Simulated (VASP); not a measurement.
A run of VASP 6.6.1:

File INCAR:

```
SYSTEM = SnSe2
PREC     = Accurate       ! precision mode
ENCUT    = 400            ! plane-wave cutoff, eV
EDIFF    = 1E-6           ! SCF threshold, eV
ISMEAR   = 0              ! smearing method
SIGMA    = 0.03           ! smearing width, eV
LREAL    = .False.        ! projectors in reciprocal space
LASPH    = .True.         ! aspherical terms in the spheres
NELM     = 120            ! most SCF steps
ALGO     = Normal         ! electronic algorithm
ISIF     = 2              ! what is computed and relaxed
LWAVE    = .False.        ! write WAVECAR
LCHARG   = .False.        ! write CHGCAR
LDIPOL   = .True.       
IDIPOL   = 3            
DIPOL    = 0.5 0.5 0.285
GGA      = PS             ! functional
IVDW     = 13             ! dispersion correction
NBANDS   = 20             ! bands
GGA_COMPAT= .False.      
NELMDL   = -8
```

KPOINTS

```
Automatic mesh
0
Gamma
  12 12 1
  0 0 0
```

The input POSCAR:

```
SnSe2
1.0
    3.7772749774      0.0000000000      0.0000000000
   -1.8886374887      3.2712160875      0.0000000000
    0.0000000000      0.0000000000     30.1599999976
Se Sn
2 1
Direct
    0.3333333333      0.6666666667      0.2320444159
    0.6666666667      0.3333333333      0.3375842314
    0.0000000000      0.0000000000      0.2848143236
```

Potentials or basis: VASP PAW PBE potentials, release 64 (Se, Sn_d).

Run with:

```bash
$ cat potpaw_PBE.64/Se/POTCAR potpaw_PBE.64/Sn_d/POTCAR > POTCAR
$ mpirun -np 1 vasp_std > vasp.out
```

Hardware: 1 thread of Intel(R) Xeon(R) Processor (Emerald Rapids) (shared host).

Question: How long does it take, and how much memory?

Answer: Run time: 3.3 min on 1 thread of Intel(R) Xeon(R) Processor (Emerald Rapids), on a shared host, peak memory 0.41 GiB. Counts: scf iterations 24, k points 19.
